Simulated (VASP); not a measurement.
Set up this calculation in VASP 6.6.1, as the native input.

```yaml
Task: electric field gradients
Functional: LDA
Potentials_or_basis: VASP PAW LDA potentials, release 64 (Li_sv, Pd)
Cutoff: 520 eV
k_mesh: 11 × 11 × 15
Occupations: fermi-dirac, width 0.08 eV
Spin: no spin polarisation
Dipole_correction: no
Further_INCAR_settings: ALGO = Normal; EDIFF = 1e-08; NBANDS = 15
```

The structure of Li2Pd lies in POSCAR:

```
Li2Pd
1.0
    4.2267001844      0.0000000000      0.0000000000
   -2.1133500922      3.6604297339      0.0000000000
    0.0000000000      0.0000000000      2.7045810000
Li Pd
2 1
Direct
    0.3333333333      0.6666666667      0.5000000000
    0.6666666667      0.3333333333      0.5000000000
    0.0000000000      0.0000000000      0.0000000000
```

This cell differs from its parent crystal: zz strain of -1 %.

These files were run (other wordings do the same):

INCAR

```
SYSTEM = Li2Pd
PREC     = Accurate       ! precision mode
ENCUT    = 520            ! plane-wave cutoff, eV
EDIFF    = 1E-8           ! SCF threshold, eV
ISMEAR   = -1             ! smearing method
SIGMA    = 0.08           ! smearing width, eV
LREAL    = .False.        ! projectors in reciprocal space
LASPH    = .True.         ! aspherical terms in the spheres
NELM     = 80             ! most SCF steps
ALGO     = Normal         ! electronic algorithm
ISIF     = 2              ! what is computed and relaxed
LWAVE    = .False.        ! write WAVECAR
LCHARG   = .False.        ! write CHGCAR
LEFG     = .True.       
NBANDS   = 15             ! bands
```

KPOINTS

```
regular mesh
0
Gamma
  11 11 15
  0 0 0
```

Potentials or basis: VASP PAW LDA potentials, release 64 (Li_sv, Pd).

The run is started by

```console
$ cat potpaw_LDA.64/Li_sv/POTCAR potpaw_LDA.64/Pd/POTCAR > POTCAR
$ mpirun -np 1 vasp_std > vasp.out
```

It gave:

```
Band gap on the k mesh                  : zero (bands 8 and 9 overlap by 2.33 eV)
Largest electric field gradient by atom : Li +0.1; Pd -83.7 V/Å²
```

Caveat: the cell differs from its parent crystal (zz strain of -1 %); without QUAD_EFG the Cq values of the log hold for a quadrupole moment of 1 mb, not for the nuclei.

Wall time 39 s on 1 thread of Oxide Virtual Turin-like Processor (shared host), peak memory 0.16 GiB.
